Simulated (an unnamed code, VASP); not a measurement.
One calculation of Zn2S, two programs

```
Zn S
1.0
     3.51780    0.00000    0.00000
    -1.75890    3.04650    0.00000
     0.00000    0.00000    4.85640
Zn S
2 1
Direct
  0.33333 0.66667 0.30531
  0.66667 0.33333 0.69469
  0.00000 0.00000 0.00000
```

Alike in both runs: functional PBE; k mesh 6 × 6 × 6; occupations gaussian, width 0.1 eV; no spin polarisation.

The unnamed code relaxed the structure, and its values are those at the end. VASP's run is a single point on that final structure, the one shown.

|  | VASP | unnamed code |
| --- | --- | --- |
| version | VASP 6.6.1 | unnamed code |
| potentials or method | VASP PAW PBE potentials, release 64 (Zn, S), cutoff 500 eV | scalar-relativistic, plane waves, PAW |
| valence electrons in the cell | 30 | 30 |

```csv
,VASP,unnamed code,unnamed code less VASP
gap on the k mesh at the Fermi level (eV),none,none,-
pressure (GPa),0.2,0.1,-0.11
rms of the force components (eV/Å),0.008,0.004,-0.0044
```

A gap of «none» marks a metal or a gap that the smearing closes. With one functional, cell and mesh, what is left measures potentials, basis and numerics.

How long it took:

- unnamed code: 45 s of wall time on 1 thread of an Arm Neoverse V2, started by `dft run input.yaml --threads 1 --pin off --max-ram 2560MiB --backend cpu --events-out ev --progress --plain --runs-dir out`.

Each run was timed once on a shared host, so it is rough. The unnamed code's time covers its whole relaxation, of 23 steps. The unnamed code was a development build. These times show the scale of the cost.
